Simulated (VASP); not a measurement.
# I (Cmce) in VASP: single point with PBE

Aim: the single point of I with PBE.

All numbers are computed with VASP 6.6.1; they aren't measurements. Logs are shortened: lines on timing, memory, paths and dates and some standing lists are left out, and cuts for length are marked.

## Step 1: The cell of the first run

Symmetry: Cmce, No. 64, orthorhombic system. The conventional cell has a = 7.270 Å, b = 4.790 Å, c = 9.793 Å, α = 90.00°, β = 90.00°, γ = 90.00°. I (site symmetry m) has 3 I at 2.68 to 3.56 Å within 3.6 Å.

## Step 2: Single point, PBE

Contents of INCAR:

```
SYSTEM = I
PREC     = Accurate       ! precision mode
ENCUT    = 500            ! plane-wave cutoff, eV
EDIFF    = 1E-6           ! SCF threshold, eV
ISMEAR   = 0              ! smearing method
SIGMA    = 0.01           ! smearing width, eV
LREAL    = .FALSE.        ! projectors in reciprocal space
LASPH    = .TRUE.         ! aspherical terms in the spheres
NELM     = 120            ! most SCF steps
ALGO     = Normal         ! electronic algorithm
ISIF     = 2              ! what is computed and relaxed
LWAVE    = .FALSE.        ! write WAVECAR
LCHARG   = .FALSE.        ! write CHGCAR
GGA      = PE             ! functional
NBANDS   = 22             ! bands
GGA_COMPAT= .FALSE.
```

Contents of KPOINTS:

```
regular mesh
0
G
  4 4 2
  0 0 0
```

Contents of POSCAR:

```
I
1.0
    3.6350350000     -2.3950200000      0.0000000000
    3.6350350000      2.3950200000      0.0000000000
    0.0000000000      0.0000000000      9.7934400000
I
4
Direct
    0.8507000000      0.1493000000      0.8844000000
    0.3507000000      0.6493000000      0.6156000000
    0.1493000000      0.8507000000      0.1156000000
    0.6493000000      0.3507000000      0.3844000000
```

Potentials or basis: VASP PAW PBE potentials, release 64 (I).

Run with:

```sh
cat potpaw_PBE.64/I/POTCAR > POTCAR
mpirun -np 1 vasp_std > vasp.out
```

OUTCAR:

```text
SYSTEM = I
   PREC = Accurate
   ENCUT = 500
   EDIFF = 1E-6
   ISMEAR = 0
   LREAL = .FALSE.
   LASPH = .TRUE.
   NELM = 120
   ISIF = 2
   GGA = PE

 ion  position               nearest neighbor table
   1  0.851  0.149  0.884-   3 2.68   2 3.56   2 3.56
   2  0.351  0.649  0.616-   4 2.68   1 3.56   1 3.56
   3  0.149  0.851  0.116-   1 2.68   4 3.56   4 3.56
   4  0.649  0.351  0.384-   2 2.68   3 3.56   3 3.56

  LATTYP: Found a base centered orthorhombic cell.
 ALAT       =     4.7900400000
 B/A-ratio  =     1.5177472422
 C/A-ratio  =     2.0445424255

  Lattice vectors:

 A1 = (  -3.6350350000,  -2.3950200000,   0.0000000000)
 A2 = (   3.6350350000,  -2.3950200000,   0.0000000000)
 A3 = (   0.0000000000,   0.0000000000,   9.7934400000)

Analysis of symmetry for initial positions (statically):
=====================================================================
 Subroutine PRICEL returns:
 Original cell was already a primitive cell.

 Routine SETGRP: Setting up the symmetry group for a
 base centered orthorhombic supercell.

 Subroutine GETGRP returns: Found  8 space group operations
 (whereof  4 operations were pure point group operations)
 out of a pool of  8 trial point group operations.

The static configuration has the point symmetry C_2h.
 The point group associated with its full space group is D_2h.

Analysis of symmetry for dynamics (positions and initial velocities):
=====================================================================
 Subroutine PRICEL returns:
 Original cell was already a primitive cell.

 Routine SETGRP: Setting up the symmetry group for a
 base centered orthorhombic supercell.

 Subroutine GETGRP returns: Found  8 space group operations
 (whereof  4 operations were pure point group operations)
 out of a pool of  8 trial point group operations.

The dynamic configuration has the point symmetry C_2h.
 The point group associated with its full space group is D_2h.

 Subroutine INISYM returns: Found  8 space group operations
 (whereof  4 operations are pure point group operations),
 and found     1 'primitive' translations

----------------------------------------------------------------------------------------

                                     Primitive cell

  volume of cell :     170.5230

  direct lattice vectors                    reciprocal lattice vectors
     3.635035000 -2.395020000  0.000000000     0.137550257 -0.208766524  0.000000000
     3.635035000  2.395020000  0.000000000     0.137550257  0.208766524  0.000000000
     0.000000000  0.000000000  9.793440000     0.000000000  0.000000000  0.102109167

  length of vectors
     4.353113857  4.353113857  9.793440000     0.250007070  0.250007070  0.102109167

  position of ions in fractional coordinates (direct lattice)
     0.850700000  0.149300000  0.884400000
     0.350700000  0.649300000  0.615600000
     0.149300000  0.850700000  0.115600000
     0.649300000  0.350700000  0.384400000

  ion indices of the primitive-cell ions
   primitive index   ion index
                 1           1
                 2           2
                 3           3
                 4           4

----------------------------------------------------------------------------------------

 KPOINTS: regular mesh

Automatic generation of k-mesh.
 Grid dimensions read from file:
 generate k-points for:    4    4    2

 Generating k-lattice:

  Cartesian coordinates                     Fractional coordinates (reciprocal lattice)
     0.034387564 -0.052191631  0.000000000     0.250000000  0.000000000  0.000000000
     0.034387564  0.052191631  0.000000000     0.000000000  0.250000000  0.000000000
     0.000000000  0.000000000  0.051054583     0.000000000  0.000000000  0.500000000

  Length of vectors
     0.062501767  0.062501767  0.051054583

  Shift w.r.t. Gamma in fractional coordinates (k-lattice)
     0.000000000  0.000000000  0.000000000

 Subroutine IBZKPT returns following result:
 ===========================================

 Found     14 irreducible k-points:

 Following reciprocal coordinates:
            Coordinates               Weight
  0.000000  0.000000  0.000000      1.000000
  0.250000  0.000000  0.000000      4.000000
  0.500000  0.000000  0.000000      2.000000
  0.250000  0.250000  0.000000      2.000000
  0.500000  0.250000  0.000000      4.000000
 -0.250000  0.250000  0.000000      2.000000
  0.500000  0.500000  0.000000      1.000000
  0.000000  0.000000  0.500000      1.000000
  0.250000  0.000000  0.500000      4.000000
  0.500000  0.000000  0.500000      2.000000
  0.250000  0.250000  0.500000      2.000000
  0.500000  0.250000  0.500000      4.000000
 -0.250000  0.250000  0.500000      2.000000
  0.500000  0.500000  0.500000      1.000000
   k-points           NKPTS =     14   k-points in BZ     NKDIM =     14   number of bands    NBANDS=     22
   number of dos      NEDOS =    301   number of ions     NIONS =      4
   total plane-waves  NPLWV =  73728
   dimension x,y,z NGX =    32 NGY =   32 NGZ =   72
   dimension x,y,z NGXF=    64 NGYF=   64 NGZF=  144
   ions per type =               4
   NGX,Y,Z   is equivalent  to a cutoff of  12.22, 12.22, 12.22 a.u.
   NGXF,Y,Z  is equivalent  to a cutoff of  24.44, 24.44, 24.44 a.u.
 SYSTEM =  I
   PREC   = accura    normal or accurate (medium, high low for compatibility)
   ISTART =      0    job   : 0-new  1-cont  2-samecut
   ICHARG =      2    charge: 1-file 2-atom 10-const
   ISPIN  =      1    spin polarized calculation?
   LNONCOLLINEAR =      F non collinear calculations
   LSORBIT =      F    spin-orbit coupling
   LASPH  =      T    aspherical Exc in radial PAW
   ENCUT  =  500.0 eV  36.75 Ry    6.06 a.u.   7.94  7.94 17.86*2*pi/ulx,y,z
   NELM   =    120;   NELMIN=  2; NELMDL= -5     # of ELM steps
   EDIFF  = 0.1E-05   stopping-criterion for ELM
   LREAL  =      F    real-space projection
   EDIFFG = 0.1E-04   stopping-criterion for IOM
   NSW    =      0    number of steps for IOM
   IBRION =     -1    ionic relax: 0-MD 1-quasi-New 2-CG
   NFREE  =      0    steps in history (QN), initial steepest desc. (CG)
   ISIF   =      2    stress and relaxation
   ISYM   =      2    0-nonsym 1-usesym 2-fastsym
   POTIM  = 0.5000    time-step for ionic-motion
   TEBEG  =    0.0;   TEEND  =   0.0 temperature during run
   PSTRESS=    0.0 pullay stress
   NELECT =      28.0000    total number of electrons
   NUPDOWN=      -1.0000    fix difference up-down
   EMIN   =  10.00;   EMAX   =-10.00  energy-range for DOS
   EFERMI =   0.00;   METHOD = LEGACY
   ISMEAR =     0;   SIGMA  =   0.01  broadening in eV -4-tet -1-fermi 0-gaus
   EFERMI_NEDOS =   21; number of points for ismear=-14 and -15
   IALGO  =     38    algorithm
   IMIX   =      4    mixing-type and parameters
     AMIX     =   0.40;   BMIX     =  1.00
     AMIX_MAG =   1.60;   BMIX_MAG =  1.00
  volume/ion in A,a.u.               =      42.63       287.69
  Fermi-wavevector in a.u.,A,eV,Ry     =   0.896465  1.694073 10.934307  0.803649
  Thomas-Fermi vector in A             =   2.018926
   LORBIT       =      0    0 simple, 1 ext, 2 COOP (PROOUT), +10 PAW based schemes
   GGA     = PE    functional components
   LHFCALC =     F    Hartree Fock is set to
   AEXX    =    0.0000 exact exchange contribution
   IVDW    =     0    specifies the selected vdW correction
   LEPSILON=     F    determine dielectric tensor
   LRPA    =     F    only Hartree local field effects (RPA)
 non-spin polarized calculation
 Gauss-broadening in eV      SIGMA  =   0.01
  energy-cutoff  :      500.00
  volume of cell :      170.52
 maximum number of plane-waves:      4347
   NGX = 15   NGY = 15   NGZ = 35

 number of electron      28.0000003 magnetization

 Free energy of the ion-electron system (eV)
  ---------------------------------------------------
  ext. energy  EPLUGINS =         0.00000000
  ---------------------------------------------------
  free energy    TOTEN  =        -5.88324180 eV

  energy without entropy =       -5.88324180  energy(sigma->0) =       -5.88324180

 E-fermi :   2.5891     XC(G=0):  -8.0156

 val. band max:        2.5351097023   @ k =   0.5000   0.0000   0.5000
 cond. band min:       3.8338478715   @ k =   0.5000   0.5000   0.0000
 fundamental gap:      1.2987381692
 Fermi energy:         2.5890695131

 k-point     1 :       0.0000    0.0000    0.0000
  band No.  band energies     occupation
      1     -11.0655      2.00000
      2     -10.6072      2.00000
      3      -8.9985      2.00000
      4      -8.0478      2.00000
      5      -2.0201      2.00000
      6      -0.6656      2.00000
[... 14 lines left out ...]
     21       9.8916      0.00000
     22      10.0046      0.00000

 k-point     2 :       0.2500    0.0000    0.0000
  band No.  band energies     occupation
      1     -10.8885      2.00000
      2     -10.5463      2.00000
      3      -8.8581      2.00000
      4      -8.1975      2.00000
      5      -2.0120      2.00000
      6      -1.1581      2.00000
[... 14 lines left out ...]
     21       9.7767      0.00000
     22      10.3865      0.00000

 k-point     3 :       0.5000    0.0000    0.0000
  band No.  band energies     occupation
      1     -10.5878      2.00000
      2     -10.5878      2.00000
      3      -8.5408      2.00000
      4      -8.5408      2.00000
      5      -1.9378      2.00000
      6      -1.9378      2.00000
[... 14 lines left out ...]
     21      10.8177      0.00000
     22      10.8177      0.00000
[... 226 lines left out ...]
 k-point    13 :      -0.2500    0.2500    0.5000
  band No.  band energies     occupation
      1     -10.5897      2.00000
      2     -10.5897      2.00000
      3      -8.5392      2.00000
      4      -8.5392      2.00000
      5      -1.6502      2.00000
      6      -1.6502      2.00000
[... 14 lines left out ...]
     21      10.5075      0.00000
     22      10.5075      0.00000

 k-point    14 :       0.5000    0.5000    0.5000
  band No.  band energies     occupation
      1     -10.5936      2.00000
      2     -10.5936      2.00000
      3      -8.3516      2.00000
      4      -8.3516      2.00000
      5      -1.4140      2.00000
      6      -1.4140      2.00000
[... 14 lines left out ...]
     21       9.7020      0.00000
     22       9.7020      0.00000

------------------------ aborting loop because EDIFF is reached ----------------------------------------

  FORCE on cell =-STRESS in cart. coord.  units (eV):
  Direction    XX          YY          ZZ          XY          YZ          ZX
  --------------------------------------------------------------------------------------
  -------------------------------------------------------------------------------------
  Total        1.3277032      1.4098087      2.8973332      0.0000000      0.0000000      0.0000000
  in kB       12.4746564     13.2460917     27.2223752      0.0000000      0.0000000      0.0000000
  external PRESSURE =      17.6477078 kB  Pullay stress =       0.0000000 kB

 VOLUME and BASIS-vectors are now :
 -----------------------------------------------------------------------------
  energy-cutoff  :      500.00
  volume of cell :      170.52
      direct lattice vectors                 reciprocal lattice vectors
     3.635035000 -2.395020000  0.000000000     0.137550257 -0.208766524  0.000000000
     3.635035000  2.395020000  0.000000000     0.137550257  0.208766524  0.000000000
     0.000000000  0.000000000  9.793440000     0.000000000  0.000000000  0.102109167

 POSITION                                       TOTAL-FORCE (eV/Angst)
 -----------------------------------------------------------------------------------
      3.63503     -1.67987      8.66132         0.000000      0.383087     -0.739009
      3.63503      0.71515      6.02884         0.000000      0.383087      0.739009
      3.63503      1.67987      1.13212         0.000000     -0.383087      0.739009
      3.63503     -0.71515      3.76460         0.000000     -0.383087     -0.739009
 -----------------------------------------------------------------------------------
    total drift:                               -0.000000     -0.000000     -0.000000

  FREE ENERGIE OF THE ION-ELECTRON SYSTEM (eV)
  ---------------------------------------------------
  free  energy   TOTEN  =        -5.8832417967 eV

  energy  without entropy=       -5.8832417967  energy(sigma->0) =       -5.88324180
```

Wall time 36 s (1 thread of Intel Xeon 8481C, shared host); peak memory 0.25 GiB.

Results:

| Quantity | Value |
| --- | --- |
| Free energy | -5.8832 eV |
| Pressure | 1.8 GPa |
| Largest force | 0.832 eV/Å |
| Band gap on the k mesh | 1.30 eV (least direct gap 1.41 eV) |

Forces on the atoms (eV/Å):
```
I    0.000  0.383 -0.739
I    0.000  0.383  0.739
I    0.000 -0.383  0.739
I    0.000 -0.383 -0.739
```

Levels at points of the mesh, in eV from the valence-band top:
| k point | band 12 | band 13 | band 14 | band 15 | band 16 | band 17 |
| --- | --- | --- | --- | --- | --- | --- |
| (0.00, 0.00, 0.00) | -0.56 | -0.09 | -0.03 | 1.39 | 2.22 | 5.26 |
| (0.50, 0.00, 0.00) | -1.23 | -0.43 | -0.43 | 2.26 | 2.26 | 5.43 |
| (0.50, 0.50, 0.00) | -1.36 | -0.72 | -0.30 | 1.30 | 1.85 | 5.13 |
| (0.00, 0.00, 0.50) | -1.03 | -0.06 | -0.06 | 1.65 | 1.65 | 5.69 |
| (0.50, 0.00, 0.50) | -0.74 | 0.00 | 0.00 | 1.67 | 1.67 | 5.79 |
| (0.50, 0.50, 0.50) | -1.23 | -0.98 | -0.98 | 1.43 | 1.43 | 6.07 |

Caveat: this functional lacks dispersion, which holds the molecules together, so the pressure and a relaxed volume are unreliable; spin-orbit coupling is left out, which moves the levels of the heavy elements.
